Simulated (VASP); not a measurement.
# SnRu34 (a cell with a defect) in VASP: single point with PBE

Aim: the single point of SnRu34 (a cell with a defect) with PBE.

All numbers are computed with VASP 6.6.1; they aren't measurements. Logs are shortened: lines on timing, memory, paths and dates and some standing lists are left out, and cuts for length are marked.

### Step 1. The cell of the first run

The cell holds a defect, 35 atoms: a = 8.168 Å, b = 8.168 Å, c = 8.574 Å, α = 90.00°, β = 90.00°, γ = 120.00°.

### Step 2. Single point, PBE

INCAR reads:

```
SYSTEM = SnRu34
ALGO = Normal
EDIFF = 1E-6
ENCUT = 400
GGA = PE
GGA_COMPAT = .FALSE.
ISIF = 2
ISMEAR = 1
LASPH = .TRUE.
LCHARG = .TRUE.
LELF = .TRUE.
LREAL = Auto
LVHAR = .TRUE.
LWAVE = .FALSE.
NBANDS = 268
NELM = 120
PREC = Accurate
SIGMA = 0.1
```

KPOINTS reads:

```
k-points
0
G
  1 1 1
  0 0 0
```

POSCAR reads:

```
SnRu34
1.0
    8.1680144700      0.0000000900      0.0000000000
   -4.0840073100      7.0737079900      0.0000000000
    0.0000000000      0.0000000000      8.5740128100
Ru Sn
34 1
Direct
    0.1010109199      0.2038325575      0.1014842197
    0.2163316923      0.1230302384      0.3794268882
    0.1176387626      0.2314508871      0.6397537678
    0.2308032168      0.0915191835      0.8687776850
    0.0983451220      0.5637887508      0.1208466821
    0.1039658340      0.5457728812      0.6252862130
    0.2369780463      0.4743681791      0.8891939129
    0.1274366156      0.8991869607      0.1326367274
    0.2202053057      0.7777694510      0.3794829880
    0.0958462413      0.8770722512      0.6172875079
    0.1955891046      0.7681131296      0.8710427854
    0.4266270146      0.2292842684      0.1330959056
    0.5371425158      0.0943563054      0.3687177836
    0.4395289075      0.2053702192      0.6225209967
    0.5648936502      0.1292983751      0.8917498923
    0.4794301778      0.5735762577      0.1291634413
    0.5743936057      0.4330793627      0.3751379980
    0.5228613440      0.4262215739      0.8694471498
    0.4290147622      0.8612043316      0.1255700247
    0.5877765321      0.8169954082      0.3735069064
    0.4333709809      0.8943351874      0.6278426589
    0.5676050578      0.7618309883      0.8744141356
    0.8048544505      0.2346670134      0.1376426682
    0.9173190080      0.1316586603      0.3783691571
    0.7644808258      0.2151407626      0.6195052559
    0.8640981349      0.0989048351      0.8705422030
    0.7638241147      0.5267261437      0.1149335815
    0.8862002340      0.4410818095      0.3758727764
    0.7870737301      0.5526534223      0.6331414613
    0.8986345173      0.4298507831      0.8751947503
    0.7729502650      0.9062432234      0.1186979799
    0.8735348649      0.7612810607      0.3632182584
    0.7997893424      0.9061709837      0.6239434345
    0.8978797359      0.7956165178      0.8741844882
    0.4371439294      0.5570055996      0.5898964828
```

Potentials or basis: VASP PAW PBE potentials, release 64 (Ru_pv, Sn_d).

The run is started by

```console
$ cat potpaw_PBE.64/Ru_pv/POTCAR potpaw_PBE.64/Sn_d/POTCAR > POTCAR
$ mpirun -np 1 vasp_gam > vasp.out
```

OUTCAR:

```text
SYSTEM = SnRu34
   EDIFF = 1E-6
   ENCUT = 400
   GGA = PE
   ISIF = 2
   ISMEAR = 1
   LASPH = .TRUE.
   LREAL = Auto
   NELM = 120
   PREC = Accurate

 ion  position               nearest neighbor table
   1  0.101  0.204  0.101-  31 2.57  23 2.57  12 2.58  26 2.60   8 2.62   4 2.63   7 2.64  24 2.71
                             2 2.76   5 2.96  16 3.07
   2  0.216  0.123  0.379-  24 2.48  12 2.58  14 2.63   8 2.65   3 2.67  10 2.68  13 2.75  17 2.75
                             1 2.76   9 2.84  32 2.88  35 3.56
   3  0.118  0.231  0.640-   6 2.63  33 2.63  24 2.65   4 2.66  35 2.67   2 2.67  26 2.67   7 2.74
                            14 2.75  10 2.82  25 2.83
   4  0.231  0.092  0.869-  11 2.51  18 2.58  14 2.58  34 2.58  15 2.60   1 2.63   8 2.64  10 2.65
                             3 2.66  12 2.68  26 3.03   7 3.11
   5  0.098  0.564  0.121-  30 2.55  23 2.56   7 2.57  19 2.58  11 2.58  27 2.59   8 2.63  28 2.66
                             9 2.69   1 2.96  16 3.07
   6  0.104  0.546  0.625-  30 2.59  29 2.62   3 2.63  11 2.63  28 2.64   9 2.67  35 2.69   7 2.70
                            25 2.74  10 2.74  21 2.77
   7  0.237  0.474  0.889-  22 2.55  18 2.56   5 2.57  11 2.59  30 2.60   1 2.64  16 2.68   6 2.70
                             3 2.74  35 2.93  26 3.06   4 3.11
   8  0.127  0.899  0.133-  12 2.58   9 2.61   1 2.62   5 2.63  19 2.63   4 2.64   2 2.65  11 2.66
                            32 2.67  34 2.75  31 2.93  27 3.01
   9  0.220  0.778  0.379-  10 2.58  13 2.59   8 2.61  21 2.61  19 2.64   6 2.67   5 2.69  28 2.74
[... 39 lines left out ...]
  29  0.787  0.553  0.633-  10 2.59   6 2.62  30 2.66  28 2.66  25 2.67  17 2.68  34 2.69  32 2.75
                            18 2.76  33 2.84  14 2.84  35 2.90
  30  0.899  0.430  0.875-   5 2.55  26 2.57   6 2.59   7 2.60  15 2.60  11 2.61  27 2.63  23 2.64
                            29 2.66  25 2.68  34 2.99  18 3.06
  31  0.773  0.906  0.119-  26 2.53  20 2.55  23 2.57   1 2.57  22 2.57  16 2.57  19 2.65  34 2.68
                            32 2.73  24 2.75   8 2.93  27 3.06
  32  0.874  0.761  0.363-  17 2.57  20 2.59  28 2.67   8 2.67  10 2.69  27 2.70  31 2.73  33 2.73
                            29 2.75   9 2.77  24 2.87   2 2.88
  33  0.800  0.906  0.624-  26 2.53  10 2.55  34 2.60  20 2.62   3 2.63  24 2.64  25 2.68  22 2.71
                            32 2.73  29 2.84  35 2.92  21 2.95
  34  0.898  0.796  0.874-  11 2.55  22 2.57   4 2.58  33 2.60  10 2.61  26 2.63  31 2.68  29 2.69
                             8 2.75  27 2.81  30 2.99  18 3.04
  35  0.437  0.557  0.590-  17 2.61  20 2.62   3 2.67   6 2.69  21 2.79  22 2.85  18 2.85  14 2.90
                            29 2.90  33 2.92   7 2.93   2 3.56

  LATTYP: Found a hexagonal cell.
 ALAT       =     8.1680144700
 C/A-ratio  =     1.0497058791

  Lattice vectors:

 A1 = (   8.1680144700,   0.0000000900,   0.0000000000)
 A2 = (  -4.0840073100,   7.0737079900,   0.0000000000)
 A3 = (   0.0000000000,   0.0000000000,   8.5740128100)

Analysis of symmetry for initial positions (statically):
=====================================================================
 Subroutine PRICEL returns:
 Original cell was already a primitive cell.

 Routine SETGRP: Setting up the symmetry group for a
 hexagonal supercell.

 Subroutine GETGRP returns: Found  1 space group operations
 (whereof  1 operations were pure point group operations)
 out of a pool of 24 trial point group operations.

The static configuration has the point symmetry C_1 .

Analysis of symmetry for dynamics (positions and initial velocities):
=====================================================================
 Subroutine PRICEL returns:
 Original cell was already a primitive cell.

 Routine SETGRP: Setting up the symmetry group for a
 hexagonal supercell.

 Subroutine GETGRP returns: Found  1 space group operations
 (whereof  1 operations were pure point group operations)
 out of a pool of 24 trial point group operations.

The dynamic configuration has the point symmetry C_1 .

 Subroutine INISYM returns: Found  1 space group operations
 (whereof  1 operations are pure point group operations),
 and found     1 'primitive' translations

----------------------------------------------------------------------------------------

                                     Primitive cell

  volume of cell :     495.3906

  direct lattice vectors                    reciprocal lattice vectors
     8.168014470  0.000000090  0.000000000     0.122428774  0.070684287  0.000000000
    -4.084007310  7.073707990  0.000000000    -0.000000002  0.141368571  0.000000000
     0.000000000  0.000000000  8.574012810     0.000000000  0.000000000  0.116631503

  length of vectors
     8.168014470  8.168014473  8.574012810     0.141368572  0.141368571  0.116631503

[... 78 lines left out ...]

Automatic generation of k-mesh.
 Grid dimensions read from file:
 generate k-points for:    1    1    1

 Generating k-lattice:

  Cartesian coordinates                     Fractional coordinates (reciprocal lattice)
     0.122428774  0.070684287  0.000000000     1.000000000  0.000000000  0.000000000
    -0.000000002  0.141368571  0.000000000     0.000000000  1.000000000  0.000000000
     0.000000000  0.000000000  0.116631503     0.000000000  0.000000000  1.000000000

  Length of vectors
     0.141368572  0.141368571  0.116631503

  Shift w.r.t. Gamma in fractional coordinates (k-lattice)
     0.000000000  0.000000000  0.000000000

 Subroutine IBZKPT returns following result:
 ===========================================

 Found      1 irreducible k-points:

 Following reciprocal coordinates:
            Coordinates               Weight
  0.000000  0.000000  0.000000      1.000000
   k-points           NKPTS =      1   k-points in BZ     NKDIM =      1   number of bands    NBANDS=    268
   number of dos      NEDOS =    301   number of ions     NIONS =     35
   total plane-waves  NPLWV = 163296
   dimension x,y,z NGX =    54 NGY =   54 NGZ =   56
   dimension x,y,z NGXF=   108 NGYF=  108 NGZF=  112
   ions per type =              34   1
   NGX,Y,Z   is equivalent  to a cutoff of  10.99, 10.99, 10.86 a.u.
   NGXF,Y,Z  is equivalent  to a cutoff of  21.98, 21.98, 21.72 a.u.
 SYSTEM =  SnRu34
   PREC   = accura    normal or accurate (medium, high low for compatibility)
   ISTART =      0    job   : 0-new  1-cont  2-samecut
   ICHARG =      2    charge: 1-file 2-atom 10-const
   ISPIN  =      1    spin polarized calculation?
   LNONCOLLINEAR =      F non collinear calculations
   LSORBIT =      F    spin-orbit coupling
   LASPH  =      T    aspherical Exc in radial PAW
   ENCUT  =  400.0 eV  29.40 Ry    5.42 a.u.  13.32 13.32 13.98*2*pi/ulx,y,z
   NELM   =    120;   NELMIN=  2; NELMDL= -5     # of ELM steps
   EDIFF  = 0.1E-05   stopping-criterion for ELM
   LREAL  =      T    real-space projection
   EDIFFG = 0.1E-04   stopping-criterion for IOM
   NSW    =      0    number of steps for IOM
   IBRION =     -1    ionic relax: 0-MD 1-quasi-New 2-CG
   NFREE  =      0    steps in history (QN), initial steepest desc. (CG)
   ISIF   =      2    stress and relaxation
   ISYM   =      2    0-nonsym 1-usesym 2-fastsym
   POTIM  = 0.5000    time-step for ionic-motion
   TEBEG  =    0.0;   TEEND  =   0.0 temperature during run
   PSTRESS=    0.0 pullay stress
   NELECT =     490.0000    total number of electrons
   NUPDOWN=      -1.0000    fix difference up-down
   EMIN   =  10.00;   EMAX   =-10.00  energy-range for DOS
   EFERMI =   0.00;   METHOD = LEGACY
   ISMEAR =     1;   SIGMA  =   0.10  broadening in eV -4-tet -1-fermi 0-gaus
   EFERMI_NEDOS =   21; number of points for ismear=-14 and -15
   IALGO  =     38    algorithm
   IMIX   =      4    mixing-type and parameters
     AMIX     =   0.40;   BMIX     =  1.00
     AMIX_MAG =   1.60;   BMIX_MAG =  1.00
  volume/ion in A,a.u.               =      14.15        95.52
  Fermi-wavevector in a.u.,A,eV,Ry     =   1.631139  3.082406 36.199852  2.660614
  Thomas-Fermi vector in A             =   2.723324
   LORBIT       =      0    0 simple, 1 ext, 2 COOP (PROOUT), +10 PAW based schemes
   GGA     = PE    functional components
   LHFCALC =     F    Hartree Fock is set to
   AEXX    =    0.0000 exact exchange contribution
   IVDW    =     0    specifies the selected vdW correction
   LEPSILON=     F    determine dielectric tensor
   LRPA    =     F    only Hartree local field effects (RPA)
 non-spin polarized calculation
 Methfessel and Paxton  Order N= 1 SIGMA  =   0.10
  energy-cutoff  :      400.00
  volume of cell :      495.39
 maximum number of plane-waves:      4463
 NGX is ok and might be reduce to    54
   NGX = 27   NGY = 27   NGZ = 27

 number of electron     489.9999975 magnetization

 Free energy of the ion-electron system (eV)
  ---------------------------------------------------
  ext. energy  EPLUGINS =         0.00000000
  ---------------------------------------------------
  free energy    TOTEN  =      -303.76300965 eV

  energy without entropy =     -303.80462289  energy(sigma->0) =     -303.77688073

 E-fermi :  12.2555     XC(G=0): -13.7963

 val. band max:       12.1838761958   @ k =   0.0000   0.0000   0.0000
 cond. band min:      12.3780179468   @ k =   0.0000   0.0000   0.0000
 fundamental gap:      0.1941417510
 Fermi energy:        12.2555213188

 k-point     1 :       0.0000    0.0000    0.0000
  band No.  band energies     occupation
      1     -31.3549      2.00000
      2     -31.2905      2.00000
      3     -31.2818      2.00000
      4     -31.2506      2.00000
      5     -31.2057      2.00000
      6     -31.1976      2.00000
[... 249 lines left out ...]
    256      12.9627     -0.00000
    257      12.9953     -0.00000
 [bands above 257 left out]

------------------------ aborting loop because EDIFF is reached ----------------------------------------

  FORCE on cell =-STRESS in cart. coord.  units (eV):
  Direction    XX          YY          ZZ          XY          YZ          ZX
  --------------------------------------------------------------------------------------
  -------------------------------------------------------------------------------------
  Total       61.7563369     58.9474147    -25.3131330      1.7380554      0.6845417     -5.4480293
  in kB      199.7304833    190.6459520    -81.8669717      5.6211664      2.2139240    -17.6198520
  external PRESSURE =     102.8364879 kB  Pullay stress =       0.0000000 kB

 VOLUME and BASIS-vectors are now :
 -----------------------------------------------------------------------------
  energy-cutoff  :      400.00
  volume of cell :      495.39
      direct lattice vectors                 reciprocal lattice vectors
     8.168014470  0.000000090  0.000000000     0.122428774  0.070684287  0.000000000
    -4.084007310  7.073707990  0.000000000    -0.000000002  0.141368571  0.000000000
     0.000000000  0.000000000  8.574012810     0.000000000  0.000000000  0.116631503

 POSITION                                       TOTAL-FORCE (eV/Angst)
 -----------------------------------------------------------------------------------
     -0.00739      1.44185      0.87013         0.004431      0.000807      0.002702
      1.26454      0.87028      3.25321        -0.002855      0.006379      0.003376
      0.01563      1.63722      5.48526        -0.001327     -0.007577     -0.002279
      1.51144      0.64738      7.44891        -0.005027      0.003017     -0.000382
     -1.49923      3.98808      1.03614         0.004265      0.001620      0.012316
     -1.37975      3.86064      5.36121        -0.005900     -0.005267     -0.011266
[... 27 lines left out ...]
      4.08459      5.62796      7.49527         0.005615      0.001437     -0.003259
      1.29578      3.94009      5.05778        -0.002524     -0.000091      0.000050
 -----------------------------------------------------------------------------------
    total drift:                                0.002355     -0.001140      0.016260

  FREE ENERGIE OF THE ION-ELECTRON SYSTEM (eV)
  ---------------------------------------------------
  free  energy   TOTEN  =      -303.7630096482 eV

  energy  without entropy=     -303.8046228860  energy(sigma->0) =     -303.77688073
```

Wall time 5.8 min (1 thread of Intel Xeon (Emerald Rapids), shared host); peak memory 0.41 GiB.

What came out:

* Free energy: -303.7630 eV
* Pressure: 10.3 GPa
* Largest force: 0.019 eV/Å

Forces on the atoms (eV/Å):
```
Ru   0.004  0.001  0.003
Ru  -0.003  0.006  0.003
Ru  -0.001 -0.008 -0.002
Ru  -0.005  0.003  0.000
Ru   0.004  0.002  0.012
Ru  -0.006 -0.005 -0.011
Ru  -0.006 -0.003  0.002
Ru   0.003  0.001  0.000
Ru   0.007  0.001 -0.006
Ru  -0.008 -0.008  0.001
Ru   0.008  0.009  0.002
Ru  -0.002  0.002 -0.002
Ru  -0.001  0.002  0.002
Ru   0.016 -0.007 -0.001
Ru  -0.001  0.004 -0.007
Ru  -0.001 -0.006  0.015
Ru   0.001  0.003 -0.007
Ru   0.006 -0.005  0.003
Ru  -0.005 -0.001  0.002
Ru   0.005  0.000 -0.004
Ru  -0.009  0.008  0.002
Ru   0.001  0.004 -0.007
Ru  -0.001 -0.007  0.000
Ru  -0.007  0.011 -0.002
Ru   0.000 -0.012  0.015
Ru  -0.002  0.005 -0.004
Ru   0.000 -0.004 -0.005
Ru   0.007  0.007  0.003
Ru   0.009 -0.004 -0.006
Ru  -0.004 -0.003  0.002
Ru  -0.005 -0.002  0.000
Ru   0.000  0.001  0.001
Ru  -0.010  0.003 -0.003
Ru   0.006  0.001 -0.003
Sn  -0.003  0.000  0.000
```

Stress tensor (GPa, compression positive):
```
19.97  0.56 -1.76
 0.56 19.06  0.22
-1.76  0.22 -8.19
```

Caveat: the k points lie up to 0.89 Å⁻¹ apart, too coarse for converged energies, forces and pressures; spin-orbit coupling is left out, which moves the levels of the heavy elements.
